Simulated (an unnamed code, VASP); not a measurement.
## SiO2 in VASP and in the unnamed code

```
Si O
1.0
     5.06907    0.00000    0.00000
    -2.53454    4.38995    0.00000
     0.00000    0.00000    8.55849
Si O
4 8
Direct
  0.33333 0.66667 0.43713
  0.33333 0.66667 0.06287
  0.66667 0.33333 0.56287
  0.66667 0.33333 0.93713
  0.42126 0.00000 0.00000
  0.33333 0.66667 0.25000
  0.66667 0.33333 0.75000
  0.00000 0.57874 0.50000
  0.57874 0.57874 0.00000
  0.57874 0.00000 0.50000
  0.42126 0.42126 0.50000
  0.00000 0.42126 0.00000
```

Alike in both runs: task single point; functional PBE; k mesh 5 × 5 × 3; occupations fermi-dirac, width 0.05 eV; no spin polarisation.

|  | VASP | unnamed code |
| --- | --- | --- |
| version | VASP 6.6.1 | unnamed code |
| potentials or method | VASP PAW PBE potentials, release 64 (Si, O) | unnamed-code PAW |
| plane-wave cutoff (eV) | 600 | 420 |
| valence electrons in the cell | 64 | 64 |

```csv
,VASP,unnamed code,unnamed code less VASP
gap on the k mesh at the Fermi level (eV),5.62,5.62,-0.001
least direct gap on the mesh (eV),5.63,5.63,-0.001
pressure (GPa),3.9,4.1,+0.14
rms of the force components (eV/Å),0.100,0.103,+0.0033
```

Atom by atom the forces differ by 0.005 eV/Å (rms over components). With one functional, cell and mesh, what is left measures potentials, basis and numerics.

Noted on the unnamed code's run: odd divisions of the mesh miss points on the zone boundary, where band edges often lie, so the gap on the mesh can be too wide.

How long it took:

|  | VASP | unnamed code |
| --- | --- | --- |
| wall time | not given | 2.7 s |
| run on | 1 core | 4 threads |
| processor | Intel Xeon 6975P-C (Granite Rapids) | Arm Neoverse V1 |
| launch command | `mpirun -np 1 vasp_std > vasp.out` | `dft run input.yaml --threads 4 --pin off --max-ram 11264MiB --backend cpu --events-out ev --progress --plain --runs-dir out` |

Each time is that of a single run on a host shared with other jobs, which can slow it. A run may also have computed things that aren't shown. The unnamed code was a development build.
